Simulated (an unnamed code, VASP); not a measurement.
Two plane-wave programs on Cu

```
Cu
1.0
     0.00000    1.75921    1.75921
     1.75921    0.00000    1.75921
     1.75921    1.75921    0.00000
Cu
1
Direct
  0.00000 0.00000 0.00000
```

Alike in both runs: functional LDA; k mesh 18 × 18 × 18; occupations gaussian, width 0.1 eV; no spin polarisation.

The unnamed code relaxed the structure, and its values are those at the end. VASP's run is a single point on that final structure, the one shown.

|  | VASP | unnamed code |
| --- | --- | --- |
| version | VASP 6.6.1 | unnamed code |
| potentials or method | VASP PAW LDA potentials, release 64 (Cu), cutoff 520 eV | scalar-relativistic, plane waves, PAW |
| valence electrons in the cell | 11 | 19 |

```tsv
	VASP	unnamed code	unnamed code less VASP
gap on the k mesh at the Fermi level (eV)	none	none	-
pressure (GPa)	0.9	0.0	-0.93
```

LDA's correlation is that of Perdew and Zunger in VASP and of Perdew and Wang (1992) in the unnamed code. A gap of «none» marks a metal or a gap that the smearing closes. VASP's potentials hold 11 valence electrons a cell and the unnamed code's 19, so a difference there can come from the potentials and not from the codes.

Time and hardware:

- unnamed code: 2.2 s of wall time on 4 threads of an Arm Neoverse V2, started by `dft run input.yaml --threads 4 --pin off --max-ram 10240MiB --backend cpu --events-out ev --progress --plain --runs-dir out`.

Each time is that of a single run on a host shared with other jobs, which can slow it. The unnamed code's time covers its whole relaxation, of 4 steps. The unnamed code was a development build.
